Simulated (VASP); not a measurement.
# VN2 (I4/mcm) in VASP: a series of runs, part 2 of 2

VASP 6.6.1. Earlier steps stand in the parts before.

## (5) Single point, PBEsol

Input file INCAR:

```
PREC = Accurate
ENCUT = 520
EDIFF = 1E-7
ISMEAR = 0
SIGMA = 0.1
LREAL = F
LASPH = T
NELM = 80
ALGO = Normal
ISIF = 2
LWAVE = F
LCHARG = F
GGA = PS
NBANDS = 32
```

Input file KPOINTS:

```
Automatic mesh
0
Gamma
  16 16 16
```

Input file POSCAR:

```
VN2
1.0
   -2.1507500000      2.1507500000      2.4913500000
    2.1507500000     -2.1507500000      2.4913500000
    2.1507500000      2.1507500000     -2.4913500000
V N
2 4
Direct
    0.2500000000      0.2500000000      0.0000000000
    0.7500000000      0.7500000000      0.0000000000
    0.1151000000      0.6151000000      0.7302000000
    0.6151000000      0.8849000000      0.5000000000
    0.8849000000      0.3849000000      0.2698000000
    0.3849000000      0.1151000000      0.5000000000
```

Started as:

```console
$ cat potpaw_PBE.64/V_sv/POTCAR potpaw_PBE.64/N/POTCAR > POTCAR
$ mpirun -np 1 vasp_std > vasp.out
```

It took 5.7 min on 1 thread of AMD EPYC 9R45 (Zen 5), shared host; peak memory 0.45 GiB.

Results (log left out):

| Quantity | Value |
| --- | --- |
| Free energy | -56.9369 eV |
| Pressure | -10.9 GPa |
| Largest force | 0.379 eV/Å |
| Band gap on the k mesh | zero (band 23 reaches 11.58 eV, above the bottom of band 24 at 11.20 eV) |

Forces in eV/Å, atoms in the order of the input:
```
V    0.000  0.000  0.000
V    0.000  0.000  0.000
N   -0.268 -0.268  0.000
N    0.268 -0.268  0.000
N    0.268  0.268  0.000
N   -0.268  0.268  0.000
```

Stress tensor (GPa, compression positive):
```
-10.59   0.00   0.00
  0.00 -10.59   0.00
  0.00   0.00 -11.41
```

Levels at points of the mesh, in eV from the Fermi level:
```tsv
k point	band 19	band 20	band 21	band 22	band 23	band 24	band 25	band 26	band 27	band 28
(0.00, 0.00, 0.00)	-3.36	-2.93	-2.65	-2.65	-2.65	0.76	0.90	0.90	1.34	1.96
(0.50, 0.00, 0.00)	-3.41	-3.41	-3.20	-3.20	0.17	0.17	0.73	0.73	1.05	1.05
(0.50, 0.50, 0.00)	-4.94	-4.63	-2.79	-2.59	-1.39	0.00	0.78	1.11	1.86	2.19
(0.50, 0.50, 0.50)	-4.70	-2.16	-2.16	-0.27	-0.15	-0.11	-0.09	0.03	1.94	1.94
```

Caveat: the PAW data sets were made with another functional, which shifts forces and pressure a little; the run has no spin polarisation.

## (6) Single point, PBEsol

Input file INCAR:

```
SYSTEM = VN2
PREC = Accurate
ENCUT = 520
EDIFF = 1E-6
ISMEAR = 0
SIGMA = 0.1
LREAL = .False.
LASPH = .True.
NELM = 60
ALGO = Normal
ISIF = 2
LWAVE = .False.
LCHARG = .False.
GGA = PS
NBANDS = 32
```

Input file KPOINTS:

```
regular mesh
0
Gamma
  18 18 18
  0 0 0
```

POSCAR is that of step 5.

Potentials or basis: VASP PAW PBE potentials, release 64 (V_sv, N).

Started as:

```console
$ cat potpaw_PBE.64/V_sv/POTCAR potpaw_PBE.64/N/POTCAR > POTCAR
$ mpirun -np 1 vasp_std > vasp.out
```

OUTCAR:

```text
SYSTEM = VN2
   PREC = Accurate
   ENCUT = 520
   EDIFF = 1E-6
   ISMEAR = 0
   LREAL = .False.
   LASPH = .True.
   NELM = 60
   ISIF = 2
   GGA = PS

 ion  position               nearest neighbor table
   1  0.250  0.250  0.000-   5 2.13   3 2.13   4 2.13   6 2.13   6 2.13   3 2.13   4 2.13   5 2.13
                             2 2.49   2 2.49
   2  0.750  0.750  0.000-   5 2.13   3 2.13   4 2.13   6 2.13   4 2.13   6 2.13   3 2.13   5 2.13
                             1 2.49   1 2.49
   3  0.115  0.615  0.730-   5 1.40   1 2.13   1 2.13   2 2.13   2 2.13
   4  0.615  0.885  0.500-   6 1.40   2 2.13   1 2.13   2 2.13   1 2.13
   5  0.885  0.385  0.270-   3 1.40   2 2.13   1 2.13   2 2.13   1 2.13
   6  0.385  0.115  0.500-   4 1.40   1 2.13   2 2.13   1 2.13   2 2.13

  LATTYP: Found a body centered tetragonal cell.
 ALAT       =     4.3015000000
 C/A-ratio  =     1.1583633616

  Lattice vectors:

 A1 = (  -2.1507500000,   2.1507500000,   2.4913500000)
 A2 = (   2.1507500000,  -2.1507500000,   2.4913500000)
 A3 = (   2.1507500000,   2.1507500000,  -2.4913500000)

Analysis of symmetry for initial positions (statically):
=====================================================================
 Subroutine PRICEL returns:
 Original cell was already a primitive cell.

 Routine SETGRP: Setting up the symmetry group for a
 body centered tetragonal supercell.

 Subroutine GETGRP returns: Found 16 space group operations
 (whereof  8 operations were pure point group operations)
 out of a pool of 16 trial point group operations.

The static configuration has the point symmetry C_4h.
 The point group associated with its full space group is D_4h.

Analysis of symmetry for dynamics (positions and initial velocities):
=====================================================================
 Subroutine PRICEL returns:
 Original cell was already a primitive cell.

 Routine SETGRP: Setting up the symmetry group for a
 body centered tetragonal supercell.

 Subroutine GETGRP returns: Found 16 space group operations
 (whereof  8 operations were pure point group operations)
 out of a pool of 16 trial point group operations.

The dynamic configuration has the point symmetry C_4h.
 The point group associated with its full space group is D_4h.

 Subroutine INISYM returns: Found 16 space group operations
 (whereof  8 operations are pure point group operations),
 and found     1 'primitive' translations

----------------------------------------------------------------------------------------

                                     Primitive cell

  volume of cell :      46.0972

  direct lattice vectors                    reciprocal lattice vectors
    -2.150750000  2.150750000  2.491350000     0.000000000  0.232477043  0.200694403
     2.150750000 -2.150750000  2.491350000     0.232477043  0.000000000  0.200694403
     2.150750000  2.150750000 -2.491350000     0.232477043  0.232477043  0.000000000

  length of vectors
     3.931701406  3.931701406  3.931701406     0.307121830  0.307121830  0.328772187

  position of ions in fractional coordinates (direct lattice)
     0.250000000  0.250000000  0.000000000
     0.750000000  0.750000000  0.000000000
     0.115100000  0.615100000  0.730200000
     0.615100000  0.884900000  0.500000000
     0.884900000  0.384900000  0.269800000
     0.384900000  0.115100000  0.500000000

  ion indices of the primitive-cell ions
   primitive index   ion index
[... 21 lines left out ...]

  Length of vectors
     0.017062324  0.017062324  0.018265121

  Shift w.r.t. Gamma in fractional coordinates (k-lattice)
     0.000000000  0.000000000  0.000000000

 Subroutine IBZKPT returns following result:
 ===========================================

 Found    480 irreducible k-points:

 Following reciprocal coordinates:
            Coordinates               Weight
  0.000000  0.000000  0.000000      1.000000
  0.055556 -0.000000  0.000000      8.000000
  0.111111 -0.000000  0.000000      8.000000
  0.166667 -0.000000  0.000000      8.000000
  0.222222 -0.000000  0.000000      8.000000
  0.277778 -0.000000  0.000000      8.000000
[... 16 lines left out ...]
 -0.277778  0.055556 -0.000000     16.000000
 -0.222222  0.055556 -0.000000     16.000000
 [... further k-points ...]
   k-points           NKPTS =    480   k-points in BZ     NKDIM =    480   number of bands    NBANDS=     32
   number of dos      NEDOS =    301   number of ions     NIONS =      6
   total plane-waves  NPLWV =  27000
   dimension x,y,z NGX =    30 NGY =   30 NGZ =   30
   dimension x,y,z NGXF=    60 NGYF=   60 NGZF=   60
   ions per type =               2   4
   NGX,Y,Z   is equivalent  to a cutoff of  12.69, 12.69, 12.69 a.u.
   NGXF,Y,Z  is equivalent  to a cutoff of  25.37, 25.37, 25.37 a.u.
 SYSTEM =  VN2
   PREC   = accura    normal or accurate (medium, high low for compatibility)
   ISTART =      0    job   : 0-new  1-cont  2-samecut
   ICHARG =      2    charge: 1-file 2-atom 10-const
   ISPIN  =      1    spin polarized calculation?
   LNONCOLLINEAR =      F non collinear calculations
   LSORBIT =      F    spin-orbit coupling
   LASPH  =      T    aspherical Exc in radial PAW
   ENCUT  =  520.0 eV  38.22 Ry    6.18 a.u.   7.31  7.31  7.31*2*pi/ulx,y,z
   NELM   =     60;   NELMIN=  2; NELMDL= -5     # of ELM steps
   EDIFF  = 0.1E-05   stopping-criterion for ELM
   LREAL  =      F    real-space projection
[... 7 lines left out ...]
   TEBEG  =    0.0;   TEEND  =   0.0 temperature during run
   PSTRESS=    0.0 pullay stress
   NELECT =      46.0000    total number of electrons
   NUPDOWN=      -1.0000    fix difference up-down
   EMIN   =  10.00;   EMAX   =-10.00  energy-range for DOS
   EFERMI =   0.00;   METHOD = LEGACY
   ISMEAR =     0;   SIGMA  =   0.10  broadening in eV -4-tet -1-fermi 0-gaus
   EFERMI_NEDOS =   21; number of points for ismear=-14 and -15
   IALGO  =     38    algorithm
   IMIX   =      4    mixing-type and parameters
     AMIX     =   0.40;   BMIX     =  1.00
     AMIX_MAG =   1.60;   BMIX_MAG =  1.00
  volume/ion in A,a.u.               =       7.68        51.85
  Fermi-wavevector in a.u.,A,eV,Ry     =   1.635947  3.091492 36.413581  2.676323
  Thomas-Fermi vector in A             =   2.727335
   LORBIT       =      0    0 simple, 1 ext, 2 COOP (PROOUT), +10 PAW based schemes
   GGA     = PS    functional components
   LHFCALC =     F    Hartree Fock is set to
   AEXX    =    0.0000 exact exchange contribution
   IVDW    =     0    specifies the selected vdW correction
   LEPSILON=     F    determine dielectric tensor
   LRPA    =     F    only Hartree local field effects (RPA)
 non-spin polarized calculation
 Gauss-broadening in eV      SIGMA  =   0.10
  energy-cutoff  :      520.00
  volume of cell :       46.10
 maximum number of plane-waves:      1268
 NGX is ok and might be reduce to    30
   NGX = 15   NGY = 15   NGZ = 15

 number of electron      46.0000009 magnetization

 Free energy of the ion-electron system (eV)
  ---------------------------------------------------
  ext. energy  EPLUGINS =         0.00000000
  ---------------------------------------------------
  free energy    TOTEN  =       -56.93688095 eV

  energy without entropy =      -56.92322308  energy(sigma->0) =      -56.93005202

 E-fermi :  11.3526     XC(G=0): -13.8844

 val. band max:       11.3515202010   @ k =   0.2778   0.2222   0.1667
 cond. band min:      11.3530245809   @ k =  -0.3889   0.4444   0.0556
 fundamental gap:      0.0015043799
 Fermi energy:        11.3525975230

 k-point     1 :       0.0000    0.0000    0.0000
  band No.  band energies     occupation
      1     -54.0077      2.00000
      2     -53.8426      2.00000
      3     -28.2162      2.00000
      4     -27.9716      2.00000
      5     -27.9716      2.00000
      6     -27.9609      2.00000
[... 829 lines left out ...]
     31      14.1274      0.00000
     32      15.1825      0.00000

 [... further k-points ...]
[... 5 lines left out ...]
  --------------------------------------------------------------------------------------
  -------------------------------------------------------------------------------------
  Total       -3.0575039     -3.0575039     -3.2881604      0.0000000     -0.0000000      0.0000000
  in kB     -106.2681231   -106.2681231   -114.2849334      0.0000000     -0.0000000      0.0000000
  external PRESSURE =    -108.9403932 kB  Pullay stress =       0.0000000 kB

 VOLUME and BASIS-vectors are now :
 -----------------------------------------------------------------------------
  energy-cutoff  :      520.00
  volume of cell :       46.10
      direct lattice vectors                 reciprocal lattice vectors
    -2.150750000  2.150750000  2.491350000     0.000000000  0.232477043  0.200694403
     2.150750000 -2.150750000  2.491350000     0.232477043  0.000000000  0.200694403
     2.150750000  2.150750000 -2.491350000     0.232477043  0.232477043  0.000000000

 POSITION                                       TOTAL-FORCE (eV/Angst)
 -----------------------------------------------------------------------------------
      0.00000      0.00000      1.24568        -0.000000     -0.000000     -0.000000
      0.00000      0.00000      3.73703        -0.000000     -0.000000     -0.000000
      2.64585      0.49510      0.00000        -0.269203     -0.269203     -0.000000
      1.65565      0.49510      2.49135         0.269203     -0.269203     -0.000000
     -0.49510      1.65565      2.49135         0.269203      0.269203      0.000000
      0.49510      1.65565      0.00000        -0.269203      0.269203     -0.000000
 -----------------------------------------------------------------------------------
    total drift:                                0.000000      0.000000     -0.000000

  FREE ENERGIE OF THE ION-ELECTRON SYSTEM (eV)
  ---------------------------------------------------
  free  energy   TOTEN  =       -56.9368809510 eV

  energy  without entropy=      -56.9232230795  energy(sigma->0) =      -56.93005202
```

It took 7.2 min on 1 thread of AMD EPYC 9R45 (Zen 5), shared host; peak memory 0.57 GiB.

Results:

```
Free energy            : -56.9369 eV
Pressure               : -10.9 GPa
Largest force          : 0.381 eV/Å
Band gap on the k mesh : zero (band 23 reaches 11.56 eV, above the bottom of band 24 at 11.20 eV)
```

Forces in eV/Å, atoms in the order of the input:
```
V    0.000  0.000  0.000
V    0.000  0.000  0.000
N   -0.269 -0.269  0.000
N    0.269 -0.269  0.000
N    0.269  0.269  0.000
N   -0.269  0.269  0.000
```

Levels at points of the mesh, in eV from the Fermi level:
```
           k point  band 21  band 22  band 23  band 24  band 25  band 26
(0.00, 0.00, 0.00)    -2.65    -2.65    -2.65     0.76     0.90     0.90
(0.50, 0.00, 0.00)    -3.20    -3.20     0.17     0.17     0.73     0.73
(0.50, 0.50, 0.00)    -2.79    -2.59    -1.39     0.00     0.78     1.11
(0.50, 0.50, 0.50)    -2.16    -0.27    -0.15    -0.11    -0.09     0.03
```

Caveat: the PAW data sets were made with another functional, which shifts forces and pressure a little; the run has no spin polarisation. With open d or f shells a metallic result of PBEsol can be an artefact of self-interaction; +U or a hybrid may open a gap.

## (7) Overview

| k mesh | smearing | gap on the mesh (eV) | pressure (GPa) | largest force (eV/Å) |
| --- | --- | --- | --- | --- |
| 12 × 12 × 12 | methfessel-paxton 0.05 eV | none | -10.9 | 0.38 |
| 12 × 12 × 12 | methfessel-paxton 0.1 eV | none | -10.9 | 0.38 |
| 12 × 12 × 12 | methfessel-paxton 0.2 eV | none | -10.9 | 0.38 |
| 16 × 16 × 16 | gaussian 0.1 eV | none | -10.9 | 0.38 |
| 18 × 18 × 18 | gaussian 0.1 eV | none | -10.9 | 0.38 |

Alike in all rows: task single point; level PBEsol; potentials or basis VASP PAW PBE potentials, release 64 (V_sv, N); no spin polarisation; cell as given; cutoff (eV) 520.

Every run on the cell as given and a fine mesh finds a metal.

Caveats: the PAW data sets were made with another functional, which shifts forces and pressure a little; the run has no spin polarisation.

Absolute energies hang on the potentials; compare differences alone.
